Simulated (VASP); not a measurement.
# Si8CO16 (a cell with a defect) in VASP: single point with PBE

Aim: the single point of Si8CO16 (a cell with a defect) with PBE.

Everything below comes from runs of VASP 6.6.1. Logs are shortened: lines on timing, memory, paths and dates and some standing lists are left out, and cuts for length are marked.

**1. The cell of the first run**

The cell holds a defect, 25 atoms: a = 8.726 Å, b = 8.726 Å, c = 7.186 Å, α = 65.69°, β = 65.69°, γ = 48.63°.

**2. Single point, PBE**

INCAR reads:

```
  ALGO = Normal
  EDIFF = 1E-6
  ENCUT = 520
  GGA = PE
  GGA_COMPAT = False
  ISIF = 2
  ISMEAR = -1
  LASPH = True
  LCHARG = False
  LREAL = False
  LWAVE = False
  NBANDS = 84
  NELM = 120
  PREC = Accurate
  SIGMA = 0.01
```

KPOINTS reads:

```
Automatic mesh
0
Gamma
  1 1 1
  0.25 0.25 0.25
```

POSCAR reads:

```
Si8CO16
1.0
    0.0000000000      5.0813926900      7.0944098900
    5.0813926900      0.0000000000      7.0944098900
    5.0813926900      5.0813926900      0.0000000000
Si O C
8 16 1
Direct
    0.3174300984      0.2307579362      0.3894892133
    0.7278457330      0.7406570158      0.9663420754
    0.0732907189      0.6778297211      0.1015255874
    0.5884927271      0.1447618612      0.6410738098
    0.4292309313      0.8103203156      0.3761448179
    0.8586329330      0.3322687100      0.9311309845
   -0.0035544942     -0.0236604631      0.3274796860
    0.4747992322      0.5111671112      0.7888095716
    0.1372355804      0.2750108280      0.6104924601
    0.5873916125      0.6969026921      0.1803749125
    0.4770274125      0.3429253425      0.7388448918
    0.9941551768      0.8244891305      0.2523753007
    0.4846030582      0.2210014566      0.4469003041
    0.8782317943      0.7574573412      1.0222364378
    0.2168088365      0.8521062164      0.3869135642
    0.6324869982      0.3923855676      0.9450242634
   -0.0612505420      0.1883906280      0.1506522513
    0.5365481251      0.6434367686      0.5763463942
    0.4117070290      0.0203889039      0.3304071915
    0.8523167260      0.5411503551      0.8646200654
    0.2436943034      0.6846146538      0.8984452403
    0.8327749767      0.0412712643      0.5443227826
    0.1908654632      0.4323924355      0.2199290205
    0.5737645440      0.9620533587      0.8210041927
    0.0515331567      0.1761429005      0.7168396275
```

Potentials or basis: VASP PAW PBE potentials, release 64 (Si, O, C).

The run is started by

```sh
cat potpaw_PBE.64/Si/POTCAR potpaw_PBE.64/O/POTCAR potpaw_PBE.64/C/POTCAR > POTCAR
mpirun -np 1 vasp_std > vasp.out
```

OUTCAR:

```text
EDIFF = 1E-6
   ENCUT = 520
   GGA = PE
   ISIF = 2
   ISMEAR = -1
   LASPH = True
   LREAL = False
   NELM = 120
   PREC = Accurate

 ion  position               nearest neighbor table
   1  0.317  0.231  0.389-  23 1.60  19 1.61  13 1.61   9 1.67   4 3.08   5 3.15
   2  0.728  0.741  0.966-  10 1.61  20 1.62  14 1.63  24 1.64   5 2.98   6 3.03   4 3.04
   3  0.073  0.678  0.102-  21 1.61  14 1.62  12 1.63  23 1.64   8 2.99
   4  0.588  0.145  0.641-  22 1.61  11 1.63  24 1.63  13 1.64   7 3.02   2 3.04   1 3.08
   5  0.429  0.810  0.376-  15 1.61  10 1.61  18 1.63  19 1.63   2 2.98   8 3.00   1 3.15
   6  0.859  0.332  0.931-  17 1.63  16 1.64  20 1.65  25 1.90   9 2.49   2 3.03   8 3.05   7 3.13

   7  0.996  0.976  0.327-  15 1.61  22 1.62  17 1.63  12 1.64   4 3.02   6 3.13
   8  0.475  0.511  0.789-  21 1.62  18 1.63  16 1.63  11 1.64   3 2.99   5 3.00   6 3.05
   9  0.137  0.275  0.610-  25 1.31   1 1.67   6 2.49
  10  0.587  0.697  0.180-   2 1.61   5 1.61
  11  0.477  0.343  0.739-   4 1.63   8 1.64
  12  0.994  0.824  0.252-   3 1.63   7 1.64
  13  0.485  0.221  0.447-   1 1.61   4 1.64
  14  0.878  0.757  0.022-   3 1.62   2 1.63
  15  0.217  0.852  0.387-   5 1.61   7 1.61
[... 8 lines left out ...]
  24  0.574  0.962  0.821-   4 1.63   2 1.64
  25  0.052  0.176  0.717-   9 1.31   6 1.90

  LATTYP: Found a body centered tetragonal cell.
 ALAT       =     7.1861744579
 C/A-ratio  =     1.9744608015

  Lattice vectors:

 A1 = (  -5.0813926900,   0.0000000000,   7.0944098900)
 A2 = (   5.0813926900,   0.0000000000,   7.0944098900)
 A3 = (   0.0000000000,   5.0813926900,  -7.0944098900)

Analysis of symmetry for initial positions (statically):
=====================================================================
 Subroutine PRICEL returns:
 Original cell was already a primitive cell.

 Routine SETGRP: Setting up the symmetry group for a
 body centered tetragonal supercell.

 Subroutine GETGRP returns: Found  1 space group operations
 (whereof  1 operations were pure point group operations)
 out of a pool of 16 trial point group operations.

The static configuration has the point symmetry C_1 .

Analysis of symmetry for dynamics (positions and initial velocities):
=====================================================================
 Subroutine PRICEL returns:
 Original cell was already a primitive cell.

 Routine SETGRP: Setting up the symmetry group for a
 body centered tetragonal supercell.

 Subroutine GETGRP returns: Found  1 space group operations
 (whereof  1 operations were pure point group operations)
 out of a pool of 16 trial point group operations.

The dynamic configuration has the point symmetry C_1 .

 Subroutine INISYM returns: Found  1 space group operations
 (whereof  1 operations are pure point group operations),
 and found     1 'primitive' translations

----------------------------------------------------------------------------------------

                                     Primitive cell

  volume of cell :     366.3632

  direct lattice vectors                    reciprocal lattice vectors
     0.000000000  5.081392690  7.094409890    -0.098398221  0.098398221  0.070478025
     5.081392690  0.000000000  7.094409890     0.098398221 -0.098398221  0.070478025
     5.081392690  5.081392690  0.000000000     0.098398221  0.098398221 -0.070478025

  length of vectors
     8.726465685  8.726465685  7.186174458     0.155985806  0.155985806  0.155985806

  position of ions in fractional coordinates (direct lattice)
     0.317430098  0.230757936  0.389489213
     0.727845733  0.740657016  0.966342075
     0.073290719  0.677829721  0.101525587
     0.588492727  0.144761861  0.641073810
     0.429230931  0.810320316  0.376144818
     0.858632933  0.332268710  0.931130985
[... 17 lines left out ...]
     0.573764544  0.962053359  0.821004193
     0.051533157  0.176142900  0.716839628

  ion indices of the primitive-cell ions
   primitive index   ion index
                 1           1
                 2           2
                 3           3
                 4           4
                 5           5
                 6           6
[... 17 lines left out ...]
                24          24
                25          25

----------------------------------------------------------------------------------------

 KPOINTS: Automatic mesh

Automatic generation of k-mesh.
 Grid dimensions read from file:
 generate k-points for:    1    1    1

 Generating k-lattice:

  Cartesian coordinates                     Fractional coordinates (reciprocal lattice)
    -0.098398221  0.098398221  0.070478025     1.000000000  0.000000000  0.000000000
     0.098398221 -0.098398221  0.070478025     0.000000000  1.000000000  0.000000000
     0.098398221  0.098398221 -0.070478025    -0.000000000 -0.000000000  1.000000000

  Length of vectors
     0.155985806  0.155985806  0.155985806

  Shift w.r.t. Gamma in fractional coordinates (k-lattice)
     0.250000000  0.250000000  0.250000000

 Subroutine IBZKPT returns following result:
 ===========================================

 Found      4 irreducible k-points:

 Following reciprocal coordinates:
            Coordinates               Weight
  0.250000  0.250000  0.250000      2.000000
  0.250000 -0.000000  0.000000      2.000000
 -0.000000 -0.000000 -0.250000      2.000000
 -0.000000  0.250000  0.000000      2.000000
   k-points           NKPTS =      4   k-points in BZ     NKDIM =      4   number of bands    NBANDS=     84
   number of dos      NEDOS =    301   number of ions     NIONS =     25
   total plane-waves  NPLWV = 264600
   dimension x,y,z NGX =    70 NGY =   70 NGZ =   54
   dimension x,y,z NGXF=   140 NGYF=  140 NGZF=  108
   ions per type =               8  16   1
   NGX,Y,Z   is equivalent  to a cutoff of  13.34, 13.34, 12.49 a.u.
   NGXF,Y,Z  is equivalent  to a cutoff of  26.67, 26.67, 24.98 a.u.
 SYSTEM =  unknown system
   PREC   = accura    normal or accurate (medium, high low for compatibility)
   ISTART =      0    job   : 0-new  1-cont  2-samecut
   ICHARG =      2    charge: 1-file 2-atom 10-const
   ISPIN  =      1    spin polarized calculation?
   LNONCOLLINEAR =      F non collinear calculations
   LSORBIT =      F    spin-orbit coupling
   LASPH  =      T    aspherical Exc in radial PAW
   ENCUT  =  520.0 eV  38.22 Ry    6.18 a.u.  16.23 16.23 13.36*2*pi/ulx,y,z
   NELM   =    120;   NELMIN=  2; NELMDL= -5     # of ELM steps
   EDIFF  = 0.1E-05   stopping-criterion for ELM
   LREAL  =      F    real-space projection
   EDIFFG = 0.1E-04   stopping-criterion for IOM
   NSW    =      0    number of steps for IOM
   IBRION =     -1    ionic relax: 0-MD 1-quasi-New 2-CG
   NFREE  =      0    steps in history (QN), initial steepest desc. (CG)
   ISIF   =      2    stress and relaxation
   ISYM   =      2    0-nonsym 1-usesym 2-fastsym
   POTIM  = 0.5000    time-step for ionic-motion
   TEBEG  =    0.0;   TEEND  =   0.0 temperature during run
   PSTRESS=    0.0 pullay stress
   NELECT =     132.0000    total number of electrons
   NUPDOWN=      -1.0000    fix difference up-down
   EMIN   =  10.00;   EMAX   =-10.00  energy-range for DOS
   EFERMI =   0.00;   METHOD = LEGACY
   ISMEAR =    -1;   SIGMA  =   0.01  broadening in eV -4-tet -1-fermi 0-gaus
   EFERMI_NEDOS =   21; number of points for ismear=-14 and -15
   IALGO  =     38    algorithm
   IMIX   =      4    mixing-type and parameters
     AMIX     =   0.40;   BMIX     =  1.00
     AMIX_MAG =   1.60;   BMIX_MAG =  1.00
  volume/ion in A,a.u.               =      14.65        98.89
  Fermi-wavevector in a.u.,A,eV,Ry     =   1.164919  2.201377 18.463584  1.357035
  Thomas-Fermi vector in A             =   2.301451
   LORBIT       =      0    0 simple, 1 ext, 2 COOP (PROOUT), +10 PAW based schemes
   GGA     = PE    functional components
   LHFCALC =     F    Hartree Fock is set to
   AEXX    =    0.0000 exact exchange contribution
   IVDW    =     0    specifies the selected vdW correction
   LEPSILON=     F    determine dielectric tensor
   LRPA    =     F    only Hartree local field effects (RPA)
 non-spin polarized calculation
  energy-cutoff  :      520.00
  volume of cell :      366.36
 maximum number of plane-waves:      9873
 NGX is ok and might be reduce to    70

 number of electron     132.0000001 magnetization

 Free energy of the ion-electron system (eV)
  ---------------------------------------------------
  ext. energy  EPLUGINS =         0.00000000
  ---------------------------------------------------
  free energy    TOTEN  =      -192.88518449 eV

  energy without entropy =     -192.88518449  energy(sigma->0) =     -192.88518449

 E-fermi :   3.2410     XC(G=0):  -8.3356

 val. band max:        2.9667024818   @ k =   0.2500   0.2500   0.2500
 cond. band min:       4.0805883034   @ k =   0.2500  -0.0000   0.0000
 fundamental gap:      1.1138858216
 Fermi energy:         3.2409717261

 k-point     1 :       0.2500    0.2500    0.2500
  band No.  band energies     occupation
      1     -20.1981      2.00000
      2     -19.2893      2.00000
      3     -18.8470      2.00000
      4     -18.7487      2.00000
      5     -18.6046      2.00000
      6     -18.3944      2.00000
[... 70 lines left out ...]
     77       9.3784      0.00000
     78       9.4470      0.00000

 k-point     2 :       0.2500   -0.0000    0.0000
  band No.  band energies     occupation
      1     -20.1973      2.00000
      2     -19.2916      2.00000
      3     -18.8568      2.00000
      4     -18.7715      2.00000
      5     -18.5434      2.00000
      6     -18.3762      2.00000
[... 70 lines left out ...]
     77       9.2703      0.00000
     78       9.3534      0.00000

 k-point     3 :      -0.0000   -0.0000   -0.2500
  band No.  band energies     occupation
      1     -20.1974      2.00000
      2     -19.2879      2.00000
      3     -18.8455      2.00000
      4     -18.7896      2.00000
      5     -18.5488      2.00000
      6     -18.3736      2.00000
[... 70 lines left out ...]
     77       9.2867      0.00000
     78       9.4186      0.00000

 k-point     4 :      -0.0000    0.2500    0.0000
  band No.  band energies     occupation
      1     -20.1979      2.00000
      2     -19.2884      2.00000
      3     -18.8510      2.00000
      4     -18.7684      2.00000
      5     -18.5771      2.00000
      6     -18.3876      2.00000
[... 70 lines left out ...]
     77       9.3720      0.00000
     78       9.4885      0.00000
 [bands above 78 left out]

------------------------ aborting loop because EDIFF is reached ----------------------------------------

  FORCE on cell =-STRESS in cart. coord.  units (eV):
  Direction    XX          YY          ZZ          XY          YZ          ZX
  --------------------------------------------------------------------------------------
  -------------------------------------------------------------------------------------
  Total        6.6077862      0.4119583      7.8234435     -0.5778464      0.0644626     -9.4565345
  in kB       28.8971342      1.8015738     34.2134401     -2.5270349      0.2819073    -41.3552647
  external PRESSURE =      21.6373827 kB  Pullay stress =       0.0000000 kB

 VOLUME and BASIS-vectors are now :
 -----------------------------------------------------------------------------
  energy-cutoff  :      520.00
  volume of cell :      366.36
      direct lattice vectors                 reciprocal lattice vectors
     0.000000000  5.081392690  7.094409890    -0.098398221  0.098398221  0.070478025
     5.081392690  0.000000000  7.094409890     0.098398221 -0.098398221  0.070478025
     5.081392690  5.081392690  0.000000000     0.098398221  0.098398221 -0.070478025

 POSITION                                       TOTAL-FORCE (eV/Angst)
 -----------------------------------------------------------------------------------
      3.15172      3.59213      3.88907         0.000215     -0.012011      0.030946
      8.67393      8.60883     10.41816        -0.000824     -0.003947      0.017744
      3.96021      0.88831      5.32876         0.025334     -0.016508     -0.027581
      3.99314      6.24791      5.20201         0.036803     -0.035378     -0.011112
      6.02890      4.09243      8.79388        -0.004686      0.011251      0.001131
      6.41983      9.09449      8.44874        -0.036767     -0.008346      0.020734
[... 17 lines left out ...]
      9.06042      7.08737     10.89572        -0.006643      0.014248      0.002460
      4.53759      3.90440      1.61523         0.028926      0.053478     -0.232813
 -----------------------------------------------------------------------------------
    total drift:                               -0.000350      0.000497      0.000705

  FREE ENERGIE OF THE ION-ELECTRON SYSTEM (eV)
  ---------------------------------------------------
  free  energy   TOTEN  =      -192.8851844851 eV

  energy  without entropy=     -192.8851844851  energy(sigma->0) =     -192.88518449
```

It took 7.2 min on 1 thread of Intel Xeon 8481C, shared host; peak memory 0.62 GiB.

Results:

| Quantity | Value |
| --- | --- |
| Free energy | -192.8852 eV |
| Pressure | 2.2 GPa |
| Largest force | 0.241 eV/Å |
| Band gap on the k mesh | 1.11 eV |

Forces on the atoms (eV/Å):
```
Si   0.000 -0.012  0.031
Si  -0.001 -0.004  0.018
Si   0.025 -0.017 -0.028
Si   0.037 -0.035 -0.011
Si  -0.005  0.011  0.001
Si  -0.037 -0.008  0.021
Si  -0.030  0.038 -0.006
Si  -0.001  0.003 -0.014
O   -0.051 -0.024  0.199
O    0.001 -0.003  0.007
O   -0.003  0.003  0.019
O    0.006  0.005  0.019
O    0.011  0.025 -0.003
O   -0.004  0.001 -0.011
O    0.018 -0.012  0.007
O    0.005  0.003 -0.003
O   -0.009 -0.001 -0.013
O    0.001 -0.008 -0.006
O    0.002  0.000 -0.019
O   -0.002  0.001 -0.002
O   -0.003  0.000  0.010
O    0.003 -0.014  0.003
O    0.013 -0.020  0.013
O   -0.007  0.014  0.002
C    0.029  0.053 -0.233
```

Stress tensor (GPa, compression positive):
```
 2.89 -0.25 -4.14
-0.25  0.18  0.03
-4.14  0.03  3.42
```
